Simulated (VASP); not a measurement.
Crystal: As.

```
As
1.0
    -2.95635    2.81577    2.84264
     2.92889   -2.92643    2.92585
     5.68898    5.54593   -0.13812
As
8
Direct
  0.02905 0.03886 0.03151
  0.55047 0.53350 0.53879
  0.28187 0.78464 0.21157
  0.78834 0.29884 0.71131
  0.74931 0.17264 0.24894
  0.24741 0.66338 0.75162
  0.43128 0.51874 0.00281
  0.92227 0.98940 0.50346
```

| Property | Result |
| --- | --- |
| Program | VASP 6.6.1 |
| Task | relaxation of cell and atoms |
| Functional | PBE |
| Potentials or basis | VASP PAW PBE potentials, release 64 (As) |
| Cutoff | 600 eV |
| k mesh | 4 × 4 × 2 |
| Occupations | gaussian, width 0.1 eV |
| Spin | no spin polarisation |

At the start: pressure 4.2 GPa; volume 23.54 Å³/atom.

Task: Where does the relaxation end?

Result: Over 17 steps the energy falls by 46.4 meV/atom and the volume is 24.34 Å³/atom (+3.4 %); space group P1 (No. 1, to 0.1 Å) before, I2_13 (No. 199, to 0.1 Å).

Step by step:
```csv
step,energy change (eV),largest force (eV/Å),pressure (GPa),volume (Å³)
1,0.0000,1.7096,4.16,188.28
2,-0.2059,0.5551,-2.89,205.31
3,-0.3105,0.4375,-0.66,198.52
4,-0.3519,0.2053,-0.28,196.95
5,-0.3597,0.1168,0.00,195.93
6,-0.3630,0.0928,-0.03,195.75
7,-0.3633,0.1032,-0.04,195.68
8,-0.3658,0.0818,-0.03,195.40
9,-0.3666,0.0797,-0.02,195.13
10,-0.3680,0.0580,0.02,194.88
11,-0.3691,0.0580,0.11,194.35
12,-0.3699,0.0477,0.05,194.45
13,-0.3701,0.0665,-0.01,194.56
14,-0.3701,0.0627,0.00,194.54
15,-0.3705,0.0469,0.00,194.57
16,-0.3710,0.0332,0.01,194.67
17,-0.3714,0.0233,0.02,194.76
```

Final structure:
```
As
1.0
    -2.92056    2.88676    2.88012
     2.91971   -2.90640    2.89715
     5.82021    5.77131   -0.01943
As
8
Direct
  0.03118 0.03573 0.03585
  0.53153 0.53515 0.53499
  0.28434 0.78262 0.21397
  0.78423 0.28114 0.71339
  0.75371 0.18039 0.24974
  0.25366 0.67880 0.74914
  0.43003 0.50301 0.00181
  0.93131 0.00317 0.50111
```

The PBE cell relaxation behind this (8 atoms in its input) took 9.3 min of wall time on one MPI rank of AMD EPYC 9R45 (Zen 5). Launch command: `mpirun -np 1 vasp_std > vasp.out`. The host was shared, so the time is rough.
